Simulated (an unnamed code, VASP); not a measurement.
One calculation of WCSe2O, two programs

INCAR

```
SYSTEM = WCSe2O
PREC = Accurate
ENCUT = 520
EDIFF = 1E-6
ISMEAR = 0
SIGMA = 0.05
LREAL = .FALSE.
LASPH = .TRUE.
NELM = 120
ALGO = Normal
ISIF = 2
LWAVE = .FALSE.
LCHARG = .TRUE.
LDIPOL = .TRUE.
IDIPOL = 3
DIPOL = 0.5 0.5 0.348
GGA = PE
IVDW = 12
LELF = .TRUE.
LVHAR = .TRUE.
LVACPOTAV = .TRUE.
NBANDS = 26
GGA_COMPAT = .FALSE.
NELMDL = -8
```

Contents of KPOINTS:

```
Automatic mesh
0
G
  9 9 1
  0 0 0
```

File POSCAR:

```
WCSe2O
1.0
    3.2857532504      0.0000000000      0.0000000000
   -1.6428766252      2.8455457854      0.0000000000
    0.0000000000      0.0000000000     22.5187095360
W Se O C
1 2 1 1
Direct
    0.0000000000      0.0000000000      0.2524280869
    0.3333333333      0.6666666667      0.3272261017
    0.3333333333      0.6666666667      0.1776300722
    0.5000000000      1.3333333333      0.4648894076
    0.5000000000      1.3333333333      0.5159580533
```

Input for the unnamed code:

```yaml
crystal:
  lattice:
    - [3.2857532504, 0.0, 0.0]
    - [-1.6428766252, 2.8455457854, 0.0]
    - [0.0, 0.0, 22.518709536]
  atoms:
    - { symbol: W, position: [0.0, 0.0, 0.2524280869] }
    - { symbol: Se, position: [0.3333333333, 0.6666666667, 0.3272261017] }
    - { symbol: Se, position: [0.3333333333, 0.6666666667, 0.1776300722] }
    - { symbol: O, position: [0.5, 1.3333333333, 0.4648894076] }
    - { symbol: C, position: [0.5, 1.3333333333, 0.5159580533] }
basis:
  ecutwfc: 420
kpoints:
  mp_grid: { grid: [9, 9, 1] }
hamiltonian:
  xc: pbe
  pseudopotentials: { kind: paw, paw: { folder: soft_1 } }
  dispersion: d3bj
scf:
  occupations: { method: gaussian, width: 0.05 }
output:
  forces: true
  eigenvalues: true
efield:
  axis: 3
  dipole_correction: true
  ramp_width: 0.04
```

Alike in both runs: task single point; functional PBE; dispersion D3(BJ); k mesh 9 × 9 × 1; occupations gaussian, width 0.05 eV; no spin polarisation.

|  | VASP | unnamed code |
| --- | --- | --- |
| version | VASP 6.6.1 | unnamed code |
| potentials or method | VASP PAW PBE potentials, release 64 (W_sv, Se, O, C), cutoff 520 eV | scalar-relativistic, plane waves, PAW |
| valence electrons in the cell | 36 | 56 |

|  | VASP | unnamed code | unnamed code less VASP |
| --- | --- | --- | --- |
| gap on the k mesh at the Fermi level (eV) | 1.20 | 1.25 | +0.052 |
| least direct gap on the mesh (eV) | 1.67 | 1.67 | +0.004 |
| rms of the force components (eV/Å) | 0.271 | 0.567 | +0.2957 |

Atom by atom the forces differ by 0.297 eV/Å (rms over components). One of these differences is far larger than is usual between the two programs; its cause wasn't traced. VASP's potentials hold 36 valence electrons a cell and the unnamed code's 56, so a difference there can come from the potentials and not from the codes.

Neither program's run includes spin-orbit coupling. Noted on VASP's run: the standard files for N, O and F lose accuracy on very short bonds.

Run times:

|  | unnamed code | VASP |
| --- | --- | --- |
| wall time | 30 s | not given |
| run on | 1 thread | 1 core |
| processor | Arm Neoverse V2 | Intel Xeon 8259CL |
| launch command | `dft run input.yaml --threads 1 --pin off --max-ram 3072MiB --backend cpu --events-out ev --progress --plain --runs-dir out` | `mpirun -np 1 vasp_std > vasp.out` |

Each time is that of a single run on a shared host, so it is rough. A time includes anything else that the run computed. The unnamed code was a development build.
